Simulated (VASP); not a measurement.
The system is AlCo.

```
Al Co
1.0
     2.81940    0.00000    0.00000
     0.00000    2.81940    0.00000
     0.00000    0.00000    2.81940
Al Co
1 1
Direct
  0.00000 0.00000 0.00000
  0.50000 0.50000 0.50000
```

| Quantity | Value |
| --- | --- |
| Program | VASP 6.6.1 |
| Task | relaxation of cell and atoms |
| Functional | PBE |
| Potentials or basis | VASP PAW PBE potentials, release 64 (Al, Co) |
| Cutoff | 540 eV |
| k mesh | 6 × 6 × 6 |
| Occupations | gaussian, width 0.1 eV |
| Spin | collinear spin, ferromagnetic start |
| Starting moments | [0.0, 3.0] μB |

At the start: pressure 6.9 GPa; volume 11.21 Å³/atom.

Question: How do energy, volume and symmetry change on relaxing?

Answer: Over 3 steps the energy falls by 8.4 meV/atom and the volume is 11.61 Å³/atom (+3.6 %); space group Pm-3m (No. 221, to 0.1 Å) before and after; moment 0.08 μB per cell.

Step by step:
| step | energy change (eV) | largest force (eV/Å) | pressure (GPa) | volume (Å³) |
| --- | --- | --- | --- | --- |
| 1 | 0.0000 | 0.0000 | 6.87 | 22.41 |
| 2 | -0.0031 | 0.0000 | -5.47 | 24.01 |
| 3 | -0.0169 | 0.0000 | -0.01 | 23.23 |

Final structure:
```cif
data_structure
_symmetry_space_group_name_H-M 'P 1'
_symmetry_Int_Tables_number 1
_cell_length_a 2.8533
_cell_length_b 2.8533
_cell_length_c 2.8533
_cell_angle_alpha 90.000
_cell_angle_beta 90.000
_cell_angle_gamma 90.000
_cell_volume 23.23
loop_
_atom_site_label
_atom_site_type_symbol
_atom_site_fract_x
_atom_site_fract_y
_atom_site_fract_z
_atom_site_occupancy
Al1 Al 0.00000 0.00000 0.00000 1
Co1 Co 0.50000 0.50000 0.50000 1
```

Caveat: the k points lie up to 0.37 Å⁻¹ apart in the final cell.

Timing: the PBE cell relaxation behind this (2 atoms in its input) took 70 s on 4 MPI ranks of Intel Xeon Platinum 8488C (Sapphire Rapids). The command was `mpirun -np 4 vasp_std > vasp.out`. The host was shared with other jobs.
